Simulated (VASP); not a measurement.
NiCl:

```
CELL_PARAMETERS angstrom
3.31054 0.00000 0.00000
0.00000 3.31054 0.00000
0.00000 0.00000 3.31054
ATOMIC_POSITIONS crystal
Ni 0.50000 0.50000 0.50000
Cl 0.00000 0.00000 0.00000
```

- Program: VASP 6.6.1
- Task: relaxation of cell and atoms
- Functional: r2SCAN
- Potentials or basis: VASP PAW PBE potentials, release 64 (Ni, Cl)
- Cutoff: 660 eV
- k mesh: 5 × 5 × 5
- Occupations: fermi-dirac, width 0.1 eV
- Spin: no spin polarisation
- Hubbard terms: Ni d U = 2.0 eV

At the start: pressure -10.5 GPa; volume 18.14 Å³/atom.

Q: How do energy, volume and symmetry change on relaxing?

A: Over 4 steps the energy falls by 164.7 meV/atom and the volume is 14.20 Å³/atom (-21.7 %); space group Pm-3m (No. 221, to 0.1 Å) before and after.

Step by step:
```tsv
step	energy change (eV)	largest force (eV/Å)	pressure (GPa)	volume (Å³)
1	0.0000	0.0000	-10.50	36.28
2	-0.3003	0.0000	-4.48	30.39
3	-0.3292	0.0000	-0.46	28.59
4	-0.3294	0.0000	0.07	28.40
```

Final structure:
```yaml
crystal:
  lattice:
    - [3.05112, 0.00000, 0.00000]
    - [0.00000, 3.05112, 0.00000]
    - [0.00000, 0.00000, 3.05112]
  atoms:
    - { symbol: Ni, position: [0.50000, 0.50000, 0.50000] }
    - { symbol: Cl, position: [0.00000, 0.00000, 0.00000] }
```

Caveat: the k points lie up to 0.41 Å⁻¹ apart in the final cell, too coarse for converged energies and pressures of a metal; the volume moved by over 15 % at a fixed basis, so the end points are rough; the PAW data sets were made with another functional, which shifts forces and pressure a little; an odd number of electrons without spin polarisation forces a metal; a magnetic or distorted state may lie lower; the run has no spin polarisation; U without spin polarisation on a metal has little footing.

Cost: the r2SCAN+U cell relaxation behind this (2 atoms in its input) took 4.3 min on one MPI rank of Intel Xeon 8259CL. Launch command: `mpirun -np 1 vasp_std > vasp.out`. The host was shared, so the time is rough.
